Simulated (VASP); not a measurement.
A run of VASP 6.6.1 is set up as follows.

INCAR

```
PREC = Accurate
ENCUT = 520
EDIFF = 1E-6
ISMEAR = -1
SIGMA = 0.1
LREAL = F
LASPH = T
NELM = 100
ALGO = Normal
ISIF = 2
LWAVE = F
LCHARG = F
GGA = RP
NBANDS = 26
```

The input KPOINTS:

```
regular mesh
0
Gamma
  10 10 14
```

File POSCAR:

```
Mn
1.0
    4.0361480534      0.0000000000      0.0000000000
   -2.0180740267      3.4954067477      0.0000000000
    0.0000000000      0.0000000000      2.5299531628
Mn
3
Direct
    1.0000000000      1.0000000000      0.0000000000
    0.3333333333      0.6666666667      0.5000000000
    0.6666666667      0.3333333333      0.5000000000
```

Potentials or basis: VASP PAW PBE potentials, release 64 (Mn_pv).

The run is started by

```sh
$ cat potpaw_PBE.64/Mn_pv/POTCAR > POTCAR
$ mpirun -np 1 vasp_std > vasp.out
```

Q: Estimate the pressure.

A: -16.5 GPa.

Stress tensor (GPa, compression positive):
```
-16.86   0.00   0.00
  0.00 -16.86   0.00
  0.00   0.00 -15.80
```

Caveat: the PAW data sets were made with another functional, which shifts forces and pressure a little; the run has no spin polarisation. Spin polarisation is off, so any magnetic state and its effect on volume and gap are missing.

Time and hardware: the RPBE single point behind this (3 atoms in its input) needed 1.7 min of wall time on one MPI rank of Intel Xeon 6975P-C. The host was shared with other jobs.
